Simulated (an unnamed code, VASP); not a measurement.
# One calculation of Pt, two programs

File INCAR:

```
PREC = Accurate
ENCUT = 520
EDIFF = 1E-6
ISMEAR = 0
SIGMA = 0.15
LREAL = False
LASPH = True
NELM = 100
ALGO = Fast
ISIF = 2
LWAVE = False
LCHARG = False
GGA = PE
NBANDS = 17
```

Contents of KPOINTS:

```
Automatic mesh
0
Gamma
  16 16 12
```

POSCAR

```
Pt
1.0
    0.0000000000     -1.9849647118     -1.9849647118
    0.0000000000      1.9849647118     -1.9849647118
    3.9699294236      0.0000000000      0.0000000000
Pt
2
Direct
    0.5479605503      0.4880098624      0.5000000000
   -0.0479605503      0.0119901376      0.0000000000
```

Input for the unnamed code:

```yaml
crystal:
  lattice:
    - [0.0, -1.9849647118, -1.9849647118]
    - [0.0, 1.9849647118, -1.9849647118]
    - [3.9699294236, 0.0, 0.0]
  atoms:
    - { symbol: Pt, position: [0.5479605503, 0.4880098624, 0.5] }
    - { symbol: Pt, position: [-0.0479605503, 0.0119901376, 0.0] }
basis:
  ecutwfc: 420
kpoints:
  mp_grid: { grid: [16, 16, 12] }
hamiltonian:
  xc: pbe
  pseudopotentials: { kind: paw, paw: { folder: soft_1 } }
scf:
  occupations: { method: gaussian, width: 0.15 }
output:
  forces: true
  stress: true
  eigenvalues: true
```

Change from the starting cell: mode 4 frozen in at -0.119 Å and mode 5 at -0.071 Å (largest displacements).

Alike in both runs: task single point; functional PBE; k mesh 16 × 16 × 12; occupations gaussian, width 0.15 eV; no spin polarisation.

|  | VASP | unnamed code |
| --- | --- | --- |
| version | VASP 6.6.1 | unnamed code |
| potentials or method | VASP PAW PBE potentials, release 64 (Pt) | scalar-relativistic, plane waves, PAW |
| plane-wave cutoff (eV) | 520 | 420 |
| valence electrons in the cell | 20 | 36 |

```csv
,VASP,unnamed code,unnamed code less VASP
gap on the k mesh at the Fermi level (eV),none,none,-
pressure (GPa),4.0,4.5,+0.49
"traceless stress, the component that is largest in VASP (GPa)",3.30,3.35,+0.048
rms of the force components (eV/Å),0.668,0.675,+0.0063
```

Atom by atom the forces differ by 0.006 eV/Å (rms over components). A gap of «none» marks a metal or a gap that the smearing closes. VASP's potentials hold 20 valence electrons a cell and the unnamed code's 36, so a difference there can come from the potentials and not from the codes.

Neither program's run includes spin-orbit coupling.

Time and hardware:

- unnamed code: 25 s of wall time on 2 threads of an Arm Neoverse N1, started by `dft run input.yaml --threads 2 --pin off --max-ram 4096MiB --backend cpu --events-out ev --progress --plain --runs-dir out`.

Each time is that of a single run on a host shared with other jobs, which can slow it. A time includes anything else that the run computed. The unnamed code was a development build.
